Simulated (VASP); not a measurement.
# MnO (Cm) in VASP: further runs, part 2 of 3

VASP 6.6.1. The steps go on from the part before.

## (3) Single point, PBEsol, collinear spin, ferromagnetic start (15.20 Å³/atom)

This run uses another cell than the first one, of 15.20 Å³/atom.

Contents of INCAR:

```
  ALGO = Normal
  EDIFF = 1E-7
  ENCUT = 520
  GGA = PS
  ISIF = 2
  ISMEAR = -1
  ISPIN = 2
  LASPH = T
  LCHARG = F
  LMAXMIX = 4
  LORBIT = 11
  LREAL = F
  LWAVE = F
  MAGMOM = 4 0
  NBANDS = 20
  NELM = 150
  PREC = Accurate
  SIGMA = 0.05
```

Contents of KPOINTS:

```
k-points
0
Gamma
  9 9 9
```

Contents of POSCAR:

```
MnO
1.0
    3.0295689687     -1.7506562310      0.0000000000
    3.0295689687      1.7506562310      0.0000000000
   -2.0235529244      0.0000000000      2.8654273429
Mn O
1 1
Direct
    0.5001990000      0.5001990000      0.5006650000
    0.7498025000      0.7498025000      0.2493360000
```

Potentials or basis: VASP PAW PBE potentials, release 64 (Mn_pv, O).

Started as:

```bash
$ cat potpaw_PBE.64/Mn_pv/POTCAR potpaw_PBE.64/O/POTCAR > POTCAR
$ mpirun -np 1 vasp_std > vasp.out
```

OUTCAR:

```text
EDIFF = 1E-7
   ENCUT = 520
   GGA = PS
   ISIF = 2
   ISMEAR = -1
   ISPIN = 2
   LASPH = T
   LORBIT = 11
   LREAL = F
   NELM = 150
   PREC = Accurate

 ion  position               nearest neighbor table
   1  0.500  0.500  0.501-   2 2.14   2 2.14   2 2.15   2 2.15
   2  0.750  0.750  0.249-   1 2.14   1 2.14   1 2.15   1 2.15

  LATTYP: Found a base centered monoclinic cell.
 ALAT       =     6.0591379374
 B/A-ratio  =     0.5778565364
 C/A-ratio  =     0.5789455757
 COS(beta)  =    -0.5768541066

  Lattice vectors:

 A1 = (   3.0295689687,  -1.7506562310,   0.0000000000)
 A2 = (   3.0295689687,   1.7506562310,   0.0000000000)
 A3 = (  -2.0235529244,   0.0000000000,   2.8654273429)

Analysis of symmetry for initial positions (statically):
=====================================================================
 Subroutine PRICEL returns:
 Original cell was already a primitive cell.

 Routine SETGRP: Setting up the symmetry group for a
 base centered monoclinic supercell.

 Subroutine GETGRP returns: Found  2 space group operations
 (whereof  2 operations were pure point group operations)
 out of a pool of  4 trial point group operations.

The static configuration has the point symmetry C_1h.

Analysis of symmetry for dynamics (positions and initial velocities):
=====================================================================
 Subroutine PRICEL returns:
 Original cell was already a primitive cell.

 Routine SETGRP: Setting up the symmetry group for a
 base centered monoclinic supercell.

 Subroutine GETGRP returns: Found  2 space group operations
 (whereof  2 operations were pure point group operations)
 out of a pool of  4 trial point group operations.

The dynamic configuration has the point symmetry C_1h.

Analysis of structural, dynamic, and magnetic symmetry:
=====================================================================
 Subroutine PRICEL returns:
 Original cell was already a primitive cell.

 Routine SETGRP: Setting up the symmetry group for a
 base centered monoclinic supercell.

 Subroutine GETGRP returns: Found  2 space group operations
 (whereof  2 operations were pure point group operations)
 out of a pool of  4 trial point group operations.

The overall configuration has the point symmetry C_1h.

 Subroutine INISYM returns: Found  2 space group operations
 (whereof  2 operations are pure point group operations),
 and found     1 'primitive' translations

----------------------------------------------------------------------------------------

                                     Primitive cell

  volume of cell :      30.3949

  direct lattice vectors                    reciprocal lattice vectors
     3.029568969 -1.750656231  0.000000000     0.165039979 -0.285607186  0.116550550
     3.029568969  1.750656231  0.000000000     0.165039979  0.285607186  0.116550550
    -2.023552924  0.000000000  2.865427343     0.000000000  0.000000000  0.348988085

  length of vectors
     3.499012057  3.499012057  3.507911101     0.349848096  0.349848096  0.348988085

  position of ions in fractional coordinates (direct lattice)
     0.500199000  0.500199000  0.500665000
     0.749802500  0.749802500  0.249336000
[... 67 lines left out ...]
 SYSTEM =  unknown system
   PREC   = accura    normal or accurate (medium, high low for compatibility)
   ISTART =      0    job   : 0-new  1-cont  2-samecut
   ICHARG =      2    charge: 1-file 2-atom 10-const
   ISPIN  =      2    spin polarized calculation?
   LNONCOLLINEAR =      F non collinear calculations
   LSORBIT =      F    spin-orbit coupling
   LASPH  =      T    aspherical Exc in radial PAW
   ENCUT  =  520.0 eV  38.22 Ry    6.18 a.u.   6.51  6.51  6.52*2*pi/ulx,y,z
   NELM   =    150;   NELMIN=  2; NELMDL= -5     # of ELM steps
   EDIFF  = 0.1E-06   stopping-criterion for ELM
   LREAL  =      F    real-space projection
   EDIFFG = 0.1E-05   stopping-criterion for IOM
   NSW    =      0    number of steps for IOM
   IBRION =     -1    ionic relax: 0-MD 1-quasi-New 2-CG
   NFREE  =      0    steps in history (QN), initial steepest desc. (CG)
   ISIF   =      2    stress and relaxation
   ISYM   =      2    0-nonsym 1-usesym 2-fastsym
   POTIM  = 0.5000    time-step for ionic-motion
   TEBEG  =    0.0;   TEEND  =   0.0 temperature during run
   PSTRESS=    0.0 pullay stress
   NELECT =      19.0000    total number of electrons
   NUPDOWN=      -1.0000    fix difference up-down
   EMIN   =  10.00;   EMAX   =-10.00  energy-range for DOS
   EFERMI =   0.00;   METHOD = LEGACY
   ISMEAR =    -1;   SIGMA  =   0.05  broadening in eV -4-tet -1-fermi 0-gaus
   EFERMI_NEDOS =   21; number of points for ismear=-14 and -15
   IALGO  =     38    algorithm
   IMIX   =      4    mixing-type and parameters
     AMIX     =   0.40;   BMIX     =  1.00
     AMIX_MAG =   1.60;   BMIX_MAG =  1.00
  volume/ion in A,a.u.               =      15.20       102.56
  Fermi-wavevector in a.u.,A,eV,Ry     =   1.399777  2.645196 26.658941  1.959377
  Thomas-Fermi vector in A             =   2.522803
   LORBIT       =     11    0 simple, 1 ext, 2 COOP (PROOUT), +10 PAW based schemes
   GGA     = PS    functional components
   LHFCALC =     F    Hartree Fock is set to
   AEXX    =    0.0000 exact exchange contribution
   IVDW    =     0    specifies the selected vdW correction
   LEPSILON=     F    determine dielectric tensor
   LRPA    =     F    only Hartree local field effects (RPA)
 spin polarized calculation
  energy-cutoff  :      520.00
  volume of cell :       30.39
 maximum number of plane-waves:       869
 NGX is ok and might be reduce to    28
   NGX = 13   NGY = 13   NGZ = 13

 number of electron      18.9999991 magnetization       4.9985343

 Free energy of the ion-electron system (eV)
  ---------------------------------------------------
  ext. energy  EPLUGINS =         0.00000000
  ---------------------------------------------------
  free energy    TOTEN  =       -16.96782504 eV

  energy without entropy =      -16.96613421  energy(sigma->0) =      -16.96697963

 E-fermi :   4.0762     XC(G=0): -10.1383

 val. band max:        4.0741775016   @ k =   0.0000   0.0000   0.0000
 cond. band min:       4.0768054045   @ k =  -0.1111  -0.1111   0.1111
 fundamental gap:      0.0026279029
 Fermi energy:         4.0762134699

 spin component 1

 k-point     1 :       0.0000    0.0000    0.0000
  band No.  band energies     occupation
      1     -46.1086      1.00000
      2     -46.1080      1.00000
      3     -46.1071      1.00000
      4     -14.6308      1.00000
      5      -1.2317      1.00000
      6      -1.2205      1.00000
[... 541 lines left out ...]
     19      24.7330      0.00000
     20      27.5061      0.00000

 [... further k-points ...]

 spin component 2

 k-point     1 :       0.0000    0.0000    0.0000
  band No.  band energies     occupation
      1     -41.3820      1.00000
      2     -41.3816      1.00000
      3     -41.3804      1.00000
      4     -14.2372      1.00000
      5       0.0968      1.00000
      6       0.1101      1.00000
[... 541 lines left out ...]
     19      25.4249      0.00000
     20      28.5209      0.00000

 [... further k-points ...]

------------------------ aborting loop because EDIFF is reached ----------------------------------------

  FORCE on cell =-STRESS in cart. coord.  units (eV):
  Direction    XX          YY          ZZ          XY          YZ          ZX
  --------------------------------------------------------------------------------------
  -------------------------------------------------------------------------------------
  Total       -2.4012100     -2.4062729     -2.4431730      0.0000000      0.0000000      0.0052344
  in kB     -126.5725747   -126.8394511   -128.7845289      0.0000000      0.0000000      0.2759134
  external PRESSURE =    -127.3988515 kB  Pullay stress =       0.0000000 kB

 VOLUME and BASIS-vectors are now :
 -----------------------------------------------------------------------------
  energy-cutoff  :      520.00
  volume of cell :       30.39
      direct lattice vectors                 reciprocal lattice vectors
     3.029568969 -1.750656231  0.000000000     0.165039979 -0.285607186  0.116550550
     3.029568969  1.750656231  0.000000000     0.165039979  0.285607186  0.116550550
    -2.023552924  0.000000000  2.865427343     0.000000000  0.000000000  0.348988085

 POSITION                                       TOTAL-FORCE (eV/Angst)
 -----------------------------------------------------------------------------------
      2.01765      0.00000      1.43462         0.000749      0.000000     -0.003906
      4.03861      0.00000      0.71445        -0.000749      0.000000      0.003906
 -----------------------------------------------------------------------------------
    total drift:                               -0.000024      0.000000      0.000182

  FREE ENERGIE OF THE ION-ELECTRON SYSTEM (eV)
  ---------------------------------------------------
  free  energy   TOTEN  =       -16.9678250438 eV

  energy  without entropy=      -16.9661342106  energy(sigma->0) =      -16.96697963

 total charge

# of ion       s       p       d       tot
------------------------------------------
    1        0.217   6.178   4.897  11.293
    2        1.549   3.378   0.000   4.927
--------------------------------------------------
tot          1.766   9.556   4.897  16.219

 magnetization (x)

# of ion       s       p       d       tot
------------------------------------------
    1        0.038   0.049   4.360   4.447
    2        0.017   0.144   0.000   0.161
--------------------------------------------------
tot          0.054   0.193   4.360   4.608
```

It took 4.7 min on 1 thread of Intel Xeon Platinum 8259CL at 2.50GHz (Skylake/Cascade Lake), shared host; peak memory 0.31 GiB.

Results:

```yaml
Free_energy: -16.9678 eV
Pressure: -12.7 GPa
Largest_force: 0.004 eV/Å
Net_moment: 5.00 μB per cell
Site_moments: Mn +4.45; O +0.16 μB
Valence_electrons_inside_the_program's_atomic_spheres: Mn 11.29; O 4.93
```

Forces on the atoms (eV/Å):
```
Mn   0.001  0.000 -0.004
O   -0.001  0.000  0.004
```

Levels at points of the mesh, in eV from the Fermi level:
Spin up:
```tsv
k point	band 10	band 11	band 12	band 13	band 14	band 15
(0.00, 0.00, 0.00)	-1.38	-0.01	-0.01	-0.01	11.33	11.40
```
Spin down:
```csv
k point,band 4,band 5,band 6,band 7,band 8,band 9,band 10,band 11
"(0.00, 0.00, 0.00)",-18.31,-3.98,-3.97,-3.96,0.00,1.72,1.73,3.32
```

Caveat: the cell stands under tension; the PAW data sets were made with another functional, which shifts forces and pressure a little; a cell with one magnetic atom can't hold antiferromagnetic order, which such compounds often take; semilocal functionals often make such compounds metallic where correlation or magnetic order opens a gap, which also shifts bond lengths.

(Part 2 of 3 ends here.)
